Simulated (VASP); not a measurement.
Input of a VASP 6.6.1 run:

The input INCAR:

```
SYSTEM = Au
  PREC = Accurate
  ENCUT = 500
  EDIFF = 1E-6
  ISMEAR = -1
  SIGMA = 0.03
  LREAL = .FALSE.
  LASPH = .TRUE.
  NELM = 120
  ALGO = Normal
  ISIF = 2
  LWAVE = .FALSE.
  LCHARG = .FALSE.
  GGA = PE
  NBANDS = 18
  GGA_COMPAT = .FALSE.
```

Contents of KPOINTS:

```
regular mesh
0
G
  14 14 8
  0 0 0
```

The input POSCAR:

```
Au
1.0
    2.8999984104      0.0000000000      0.0000000000
   -1.4499992052      2.5114722944      0.0000000000
    0.0000000000      0.0000000000      4.7336000000
Au
2
Direct
    0.3333333333      0.6666666667      0.7500000000
    0.6666666667      0.3333333333      0.2500000000
```

Potentials or basis: VASP PAW PBE potentials, release 64 (Au).

Run with:

```sh
$ cat potpaw_PBE.64/Au/POTCAR > POTCAR
$ mpirun -np 1 vasp_std > vasp.out
```

Problem. What does it give for the band gap on the k mesh?

Solution. Zero (bands 11 and 12 overlap by 6.43 eV).

Problem. Estimate the pressure.

Solution. 6.6 GPa.

Stress tensor (GPa, compression positive):
```
5.96 0.00 0.00
0.00 5.96 0.00
0.00 0.00 7.94
```

Caveat: the cell differs from its parent crystal (zz strain of -3 %); the cell stands under pressure; spin-orbit coupling is left out, which moves the levels of the heavy elements.

The PBE single point behind this (2 atoms in its input) took 38 s (wall time) on one MPI rank of Intel Xeon 8259CL. The host was shared with other jobs, which can slow a run.
